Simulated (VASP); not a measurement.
A run of VASP 6.6.1:

The input INCAR:

```
SYSTEM = WS2
PREC     = Accurate       ! precision mode
ENCUT    = 520            ! plane-wave cutoff, eV
EDIFF    = 1E-6           ! SCF threshold, eV
ISMEAR   = 0              ! smearing method
SIGMA    = 0.05           ! smearing width, eV
LREAL    = .FALSE.        ! projectors in reciprocal space
LASPH    = .TRUE.         ! aspherical terms in the spheres
NELM     = 60             ! most SCF steps
ALGO     = Normal         ! electronic algorithm
ISIF     = 2              ! what is computed and relaxed
LWAVE    = .FALSE.        ! write WAVECAR
LCHARG   = .FALSE.        ! write CHGCAR
GGA      = PS             ! functional
IVDW     = 12             ! dispersion correction
NBANDS   = 20             ! bands
```

KPOINTS

```
regular mesh
0
G
  12 12 12
  0 0 0
```

The input POSCAR:

```
WS2
1.0
    1.5602910595      0.9008344632      6.2633000000
   -1.5602910595      0.9008344632      6.2633000000
    0.0000000000     -1.8016689264      6.2633000000
W S
1 2
Direct
    0.9993605138      0.9993605138      0.9993605138
    0.7554704513      0.7554704513      0.7554704513
    0.5764690349      0.5764690349      0.5764690349
```

Potentials or basis: VASP PAW PBE potentials, release 64 (W_sv, S).

Command:

```bash
$ cat potpaw_PBE.64/W_sv/POTCAR potpaw_PBE.64/S/POTCAR > POTCAR
$ mpirun -np 1 vasp_std > vasp.out
```

Hardware: 1 thread of Oxide Virtual Turin-like Processor (shared host).

Problem. How long does it take, and how much memory?

Solution. Run time: 16 min on 1 thread of Oxide Virtual Turin-like Processor (shared host), peak memory 0.41 GiB. Counts: scf iterations 14, k points 189.
